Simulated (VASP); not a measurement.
Write the native input for VASP 6.6.1 that does the following.

| Item | Value |
| --- | --- |
| Task | single point |
| Functional | PBE |
| Potentials or basis | VASP PAW PBE potentials, release 64 (Ga_d, O) |
| Cutoff | 600 eV |
| k mesh | 5 × 5 × 8 |
| Occupations | gaussian, width 0.2 eV |
| Spin | no spin polarisation |
| Dipole correction | no |
| Further INCAR settings | ALGO = Normal; EDIFF = 1e-06; NBANDS = 24 |

The structure of GaO3 lies in POSCAR:

```
GaO3
1.0
    2.5097976874     -2.5098541378      0.0000000000
    2.5097976874      2.5098541378      0.0000000000
    0.0000000000      0.0000000000      2.7980227048
Ga O
1 3
Direct
    0.0000000000      0.0000000000      0.0000000000
    0.5000000000      0.5000000000      0.0000000000
    0.0000000000      0.5000000000      0.5000000000
    0.5000000000      0.0000000000      0.5000000000
```

The cell was generated, and may not be a known phase.

The input as run:

INCAR

```
SYSTEM = GaO3
  ALGO = Normal
  EDIFF = 1E-6
  ENCUT = 600
  GGA = PE
  GGA_COMPAT = .False.
  ISIF = 2
  ISMEAR = 0
  LASPH = .True.
  LCHARG = .True.
  LELF = .True.
  LREAL = .False.
  LVHAR = .True.
  LWAVE = .False.
  NBANDS = 24
  NELM = 120
  PREC = Accurate
  SIGMA = 0.2
```

KPOINTS

```
k-points
0
Gamma
  5 5 8
  0 0 0
```

Potentials or basis: VASP PAW PBE potentials, release 64 (Ga_d, O).

Command:

```sh
$ cat potpaw_PBE.64/Ga_d/POTCAR potpaw_PBE.64/O/POTCAR > POTCAR
$ mpirun -np 1 vasp_std > vasp.out
```

Results of the run:

```yaml
Pressure: 0.2 GPa
Band_gap_on_the_k_mesh: zero (an odd number of electrons rules out a gap without spin polarisation)
```

Caveat: an odd number of electrons without spin polarisation forces a metal; a magnetic or distorted state may lie lower.

It took 47 s on 1 thread of Intel Xeon 8481C, on a shared host, peak memory 0.18 GiB.
